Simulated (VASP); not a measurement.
MgS, 2 atoms in the cell. The structure is cubic, space group F-43m (No. 216). Conventional cell: a = 5.666 Å, b = 5.666 Å, c = 5.666 Å, α = 90.00°, β = 90.00°, γ = 90.00°. S (site symmetry -43m) has 4 Mg at 2.45 Å within 3.2 Å. Within 3.2 Å of Mg (site symmetry -43m) lie 4 S at 2.45 Å. 

| Quantity | Value |
| --- | --- |
| Program | VASP 6.6.1 |
| Task | single point |
| Functional | PBEsol-based global hybrid with 25 % exact exchange |
| Potentials or basis | VASP PAW PBE potentials, release 64 (S, Mg) |
| Cutoff | 520 eV |
| k mesh | 4 × 4 × 4 |
| Occupations | fermi-dirac, width 0.05 eV |
| Spin | no spin polarisation |
| Dipole correction | no |
| Grid for exact exchange (PRECFOCK) | Normal |
| Share of exact exchange | 0.25 |
| Further INCAR settings | ALGO = Normal; EDIFF = 1e-07; NBANDS = 11 |

Potentials or basis: VASP PAW PBE potentials, release 64 (S, Mg).

Launch:

```console
$ cat potpaw_PBE.64/S/POTCAR potpaw_PBE.64/Mg/POTCAR > POTCAR
$ cp INCAR.step1 INCAR
$ mpirun -np 1 vasp_std > vasp.out
$ cp INCAR.step2 INCAR
$ mpirun -np 1 vasp_std > vasp.out
```

Hardware: 1 thread of Intel(R) Xeon(R) Platinum 8559C (Emerald Rapids), with other jobs on the host.

Estimate the wall time of this run.

Run time: 77 s on 1 thread of Intel(R) Xeon(R) Platinum 8559C (Emerald Rapids), on a shared host, peak memory 0.16 GiB. Counts: k points 8.
